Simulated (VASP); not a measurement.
Input of a VASP 6.6.1 run:

The input INCAR:

```
SYSTEM = TlSn
PREC = Accurate
ENCUT = 400
EDIFF = 1E-6
ISMEAR = -1
SIGMA = 0.1
LREAL = .False.
LASPH = .True.
NELM = 120
ALGO = Normal
ISIF = 2
LWAVE = .False.
LCHARG = .False.
LDIPOL = .True.
IDIPOL = 3
DIPOL = 0.5 0.5 0.500
GGA = PS
NBANDS = 35
GGA_COMPAT = .False.
NELMDL = -8
```

File KPOINTS:

```
regular mesh
0
Gamma
  5 4 1
  0 0 0
```

Contents of POSCAR:

```
TlSn
1.0
    3.6147300000      0.0000000000      0.0000000000
    0.0000000000      4.3750000000      0.0000000000
    0.0000000000      0.0000000000     21.4220950000
Tl Sn
2 2
Direct
    0.0000000000      0.0000000000      0.3734462012
    0.0000000000      0.0000000000      0.5421845996
    0.5000000000      0.5000000000      0.4578154004
    0.5000000000      0.5000000000      0.6265537988
```

Potentials or basis: VASP PAW PBE potentials, release 64 (Tl_d, Sn_d).

Run with:

```console
$ cat potpaw_PBE.64/Tl_d/POTCAR potpaw_PBE.64/Sn_d/POTCAR > POTCAR
$ mpirun -np 1 vasp_std > vasp.out
```

(1) Predict the band gap on the k mesh.

(2) What does it give for the largest force?

Answers

(1) zero (bands 27 and 28 overlap by 1.56 eV).

(2) 0.880 eV/Å.

Caveat: the PAW data sets were made with another functional, which shifts forces and pressure a little; spin-orbit coupling is left out, which moves the levels of the heavy elements.

Timing: the PBEsol single point behind this (4 atoms in its input) took 1.8 min on one MPI rank of Intel Xeon 8481C. The host was shared, so the time is rough.
